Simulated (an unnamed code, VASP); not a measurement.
C in VASP and in the unnamed code

```
C
1.0
     0.00000    2.12700    3.34800
     1.22800    0.00000    3.34800
     1.22800    2.12700    0.00000
C
2
Cartesian
  1.2280 0.7090 2.7480
  1.2280 3.5450 3.3480
```

Alike in both runs: task single point; functional r2SCAN; k mesh 14 × 14 × 14; occupations gaussian, width 0.05 eV; no spin polarisation.

|  | VASP | unnamed code |
| --- | --- | --- |
| version | VASP 6.6.1 | unnamed code |
| potentials or method | VASP PAW PBE potentials, release 64 (C) | scalar-relativistic, plane waves, PAW |
| plane-wave cutoff (eV) | 520 | 500 |
| valence electrons in the cell | 8 | 8 |

|  | VASP | unnamed code | unnamed code less VASP |
| --- | --- | --- | --- |
| gap on the k mesh at the Fermi level (eV) | none | none | - |
| pressure (GPa) | -13.8 | -14.3 | -0.56 |
| traceless stress, the component that is largest in VASP (GPa) | -47.19 | -47.02 | +0.178 |
| rms of the force components (eV/Å) | 5.718 | 5.759 | +0.0414 |

VASP's potentials were made for PBE, not for r2SCAN. Atom by atom the forces differ by 0.041 eV/Å (rms over components). A gap of «none» marks a metal or a gap that the smearing closes. The functional is the same, so the differences come from potentials, cutoffs and numerics.

Cost of the runs:

- unnamed code: 48 s of wall time on 1 thread of an Intel Xeon at 2.5 GHz (Skylake/Cascade Lake), started by `dft run input.yaml --threads 1 --pin off --max-ram 2560MiB --backend cpu --events-out ev --progress --plain --runs-dir out`.

Each time is that of a single run on a host shared with other jobs, which can slow it. A run may also have computed things that aren't shown. The unnamed code was a development build. These times show the scale of the cost.
